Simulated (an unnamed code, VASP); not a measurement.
**Two plane-wave programs on SiO2**

```xyz
12
Lattice="4.3599 0.0000 0.0000 -2.1799 3.7758 0.0000 0.0000 0.0000 8.2083" Properties=species:S:1:pos:R:3 pbc="T T T"
Si    2.1799    1.2586    7.6940
Si    2.1799    1.2586    4.6184
Si    0.0000    2.5172    0.5143
Si    0.0000    2.5172    3.5899
O    -0.6952    1.2041    0.0000
O     0.6952    1.2041    4.1042
O     2.9695    0.0000    4.1042
O     1.4847    2.5716    0.0000
O    -1.4847    2.5716    4.1042
O     2.1799    1.2586    6.1562
O     0.0000    2.5172    2.0521
O     1.3904    0.0000    0.0000
```

Alike in both runs: task single point; functional LDA; k mesh 6 × 6 × 4; occupations gaussian, width 0.02 eV; no spin polarisation.

```csv
,VASP,unnamed code
version,VASP 6.6.1,unnamed code
potentials or method,"VASP PAW LDA potentials, release 64 (Si, O_h)","scalar-relativistic, plane waves, PAW"
plane-wave cutoff (eV),1340,420
valence electrons in the cell,64,64
```

|  | VASP | unnamed code | unnamed code less VASP |
| --- | --- | --- | --- |
| gap on the k mesh at the Fermi level (eV) | 5.62 | 5.61 | -0.005 |
| least direct gap on the mesh (eV) | 5.79 | 5.78 | -0.006 |
| rms of the force components (eV/Å) | 0.025 | 0.000 | -0.0245 |

LDA's correlation is that of Perdew and Zunger in VASP and of Perdew and Wang (1992) in the unnamed code. Atom by atom the forces differ by 0.025 eV/Å (rms over components).

Cost of the runs:

- unnamed code: 23 s of wall time on 2 threads of an Arm Neoverse V2, started by `dft run input.yaml --threads 2 --pin off --max-ram 5120MiB --backend cpu --events-out ev --progress --plain --runs-dir out`.

Each time is that of a single run on a shared host, so it is rough. A time includes anything else that the run computed. The unnamed code was a development build.
